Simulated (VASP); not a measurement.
Runs of VASP 6.6.1 on Ga2SbN. It takes space group P3m1 (No. 156, trigonal). The conventional cell has a = 3.691 Å, b = 3.691 Å, c = 6.516 Å, α = 90.00°, β = 90.00°, γ = 120.00°. Within 2.6 Å of N (site symmetry 3m) lie 4 Ga at 1.93 to 2.18 Å. Within 3.4 Å of Sb (site symmetry 3m) lie 4 Ga at 2.55 to 2.73 Å. Ga (site symmetry 3m) has 1 N at 1.93 Å and 3 Sb at 2.55 Å within 2.6 Å. Within 2.9 Å of Ga (site symmetry 3m) lie 3 N at 2.18 Å and 1 Sb at 2.73 Å. 

```tsv
spin	k mesh	smearing	gap on the mesh (eV)	pressure (GPa)	largest force (eV/Å)
off	8 × 8 × 1	fermi-dirac 0.02 eV	none	3.8	0.76
collinear, zero start	6 × 6 × 4	fermi-dirac 0.02 eV	none	3.1	0.48
off	3 × 3 × 3	fermi-dirac 0.02 eV	none	3.5	0.38
off	6 × 6 × 4	fermi-dirac 0.02 eV	none	3.1	0.48
off	6 × 6 × 4	fermi-dirac 0.2 eV	none	(a)	0.44
```

Alike in all rows: task single point; level PBE; potentials or basis VASP PAW PBE potentials, release 64 (N, Sb, Ga_d); cell as given; cutoff (eV) 600.

Task: Estimate the missing entries.

Result: (a) 3.2.

Caveats: some runs use coarse meshes; spin-orbit coupling is left out, which moves the levels of the heavy elements; the cell stands under pressure (at least some runs).

A k mesh can miss the band edges, and the runs leave out spin-orbit coupling on Ga, Sb.

A gap of «none» marks levels without a gap at the run's occupations.

Cost: 5 timed runs behind this (PBE single point; inputs of 4 atoms) took 17 s to 1.8 min of wall time each (median 64 s), on one MPI rank of Intel Xeon (Emerald Rapids) or Intel Xeon 8481C. Launch command: `mpirun -np 1 vasp_std > vasp.out`. The hosts were shared with other jobs, which can slow a run.
